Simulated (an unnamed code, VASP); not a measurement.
# P3C: VASP beside the unnamed code

```
P C
1.0
     8.35266    0.00000    0.00000
    -4.17633    7.23362    0.00000
     0.00000    0.00000    3.60978
P C
6 2
Direct
  0.24804 0.49608 0.25000
  0.50392 0.75196 0.25000
  0.24804 0.75196 0.25000
  0.75196 0.50392 0.75000
  0.49608 0.24804 0.75000
  0.75196 0.24804 0.75000
  0.33333 0.66667 0.75000
  0.66667 0.33333 0.25000
```

Change from the starting cell: species swapped into the ScAu3 type (P6_3/mmc, No. 194).

Alike in both runs: functional PBE; k mesh 3 × 3 × 4; occupations gaussian, width 0.1 eV; no spin polarisation.

The unnamed code relaxed the structure, and its values are those at the end. VASP's run is a single point on that final structure, the one shown.

|  | VASP | unnamed code |
| --- | --- | --- |
| version | VASP 6.6.1 | unnamed code |
| potentials or method | VASP PAW PBE potentials, release 64 (P, C_h) | scalar-relativistic, plane waves, PAW |
| plane-wave cutoff (eV) | 1300 | 420 |
| valence electrons in the cell | 38 | 38 |

```csv
,VASP,unnamed code,unnamed code less VASP
gap on the k mesh at the Fermi level (eV),none,none,-
pressure (GPa),-0.2,0.1,+0.25
rms of the force components (eV/Å),0.071,0.003,-0.0684
```

A gap of «none» marks a metal or a gap that the smearing closes. The functional is the same, so the differences come from potentials, cutoffs and numerics.

The k mesh is coarse, so the values compare programs but aren't converged.

Time and hardware:

- unnamed code: 96 s of wall time on 1 thread of an Intel Xeon at 2.7 GHz, started by `dft run input.yaml --threads 1 --pin off --max-ram 2560MiB --backend cpu --events-out ev --progress --plain --runs-dir out`.

Each run was timed once on a host shared with other jobs, which can slow it. The unnamed code's time covers its whole relaxation, of 26 steps. The unnamed code was a development build. These times show the scale of the cost.
